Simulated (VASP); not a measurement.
Wanted: the native input for a VASP 6.6.1 run.

```
Task                   : single point
Functional             : PBE
Potentials or basis    : VASP PAW PBE potentials, release 64 (Zn, Cd, O)
Cutoff                 : 520 eV
k mesh                 : 6 × 2 × 6
Occupations            : gaussian, width 0.1 eV
Spin                   : no spin polarisation
Dipole correction      : no
Further INCAR settings : ALGO = Fast; EDIFF = 1e-06; NBANDS = 66
```

The structure of ZnCd5O6 lies in POSCAR:

```
ZnCd5O6
1.0
    3.3771769431      0.0000000000      0.0000000000
    0.0000000000     13.8814165309      0.0000000000
    0.0000000000      0.0000000000      3.3853548127
Zn Cd O
1 5 6
Direct
    0.5000000000      0.0000000000      0.4245874644
    0.0000000000      0.5000000000      0.9972037559
    0.5000000000      0.6718646864      0.4961716017
    0.0000000000      0.8405820890      0.9877544824
    0.0000000000      0.1594179110      0.9877544824
    0.5000000000      0.3281353136      0.4961716017
    0.0000000000      0.6708788535      0.9979272301
    0.5000000000      0.8463910979      0.5080724246
    0.0000000000      0.0000000000      0.0989590188
    0.5000000000      0.1536089021      0.5080724246
    0.0000000000      0.3291211465      0.9979272301
    0.5000000000      0.5000000000      0.4975571879
```

One way to write it, as run:

INCAR

```
SYSTEM = ZnCd5O6
PREC = Accurate
ENCUT = 520
EDIFF = 1E-6
ISMEAR = 0
SIGMA = 0.1
LREAL = .FALSE.
LASPH = .TRUE.
NELM = 60
ALGO = Fast
ISIF = 2
LWAVE = .FALSE.
LCHARG = .FALSE.
GGA = PE
NBANDS = 66
```

KPOINTS

```
regular mesh
0
G
  6 2 6
  0 0 0
```

Potentials or basis: VASP PAW PBE potentials, release 64 (Zn, Cd, O).

Run with:

```console
$ cat potpaw_PBE.64/Zn/POTCAR potpaw_PBE.64/Cd/POTCAR potpaw_PBE.64/O/POTCAR > POTCAR
$ mpirun -np 1 vasp_std > vasp.out
```

It gave:

```yaml
Pressure: 1.2 GPa
Largest_force: 0.056 eV/Å
Band_gap_on_the_k_mesh: zero (bands 54 and 55 overlap by 0.50 eV)
```

Caveat: semilocal functionals underestimate gaps, and a narrow one can read as zero.

Run time: 9.9 min on 1 thread of Oxide Virtual Turin-like Processor (shared host), peak memory 0.41 GiB.
